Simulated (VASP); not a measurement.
The system is Ca2H3.

```xyz
5
Lattice="3.7418 0.0280 -0.0729 -1.8467 3.2882 0.0656 -0.1131 0.0523 5.8410" Properties=species:S:1:pos:R:3 pbc="T T T"
Ca   -0.0967    2.3290    1.6088
Ca    1.6730    1.0638    4.3224
H     3.9024    0.0910   -0.1644
H    -0.0413    2.2567    3.9453
H     1.8684    1.0244    1.8827
```

- Program: VASP 6.6.1
- Task: relaxation of cell and atoms
- Functional: PBE
- Potentials or basis: VASP PAW PBE potentials, release 64 (Ca_sv, H)
- Cutoff: 600 eV
- k mesh: 6 × 6 × 4
- Occupations: gaussian, width 0.1 eV
- Spin: no spin polarisation

At the start: pressure 1.6 GPa; volume 14.43 Å³/atom.

**Question.** Where does the relaxation end?

**Answer.** Over 15 steps the energy falls by 48.3 meV/atom and the volume is 14.52 Å³/atom (+0.7 %); space group P1 (No. 1, to 0.1 Å) before, P-3m1 (No. 164, to 0.1 Å).

The path:
```csv
step,energy change (eV),largest force (eV/Å),pressure (GPa),volume (Å³)
1,0.0000,1.0538,1.58,72.13
2,-0.1318,0.4877,0.01,73.62
3,-0.1638,0.2773,-0.94,74.88
4,-0.1914,0.2270,-0.63,74.02
5,-0.2191,0.1815,0.40,71.82
6,-0.2192,0.1699,0.32,71.97
7,-0.2270,0.1284,0.13,72.26
8,-0.2347,0.1261,-0.27,72.91
9,-0.2392,0.0599,0.03,72.49
10,-0.2394,0.0591,0.10,72.41
11,-0.2405,0.0361,0.05,72.55
12,-0.2409,0.0368,0.00,72.70
13,-0.2412,0.0176,-0.04,72.74
14,-0.2412,0.0199,-0.05,72.76
15,-0.2413,0.0106,0.03,72.61
```

Final structure:
```
Ca H
1.0
     3.78062    0.00084   -0.00055
    -1.88874    3.27349   -0.00053
    -0.00100    0.00118    5.86632
Ca H
2 3
Direct
  0.33264 0.66670 0.25851
  0.66761 0.33339 0.74171
  0.00033 0.00052 0.00012
  0.33347 0.66634 0.65364
  0.66596 0.33304 0.34603
```

Caveat: an odd number of electrons without spin polarisation forces a metal; a magnetic or distorted state may lie lower.

Cost: the PBE cell relaxation behind this (5 atoms in its input) took 6.1 min of wall time on one MPI rank of AMD EPYC 9R45 (Zen 5). The command was `mpirun -np 1 vasp_std > vasp.out`. The host was shared with other jobs, which can slow a run.
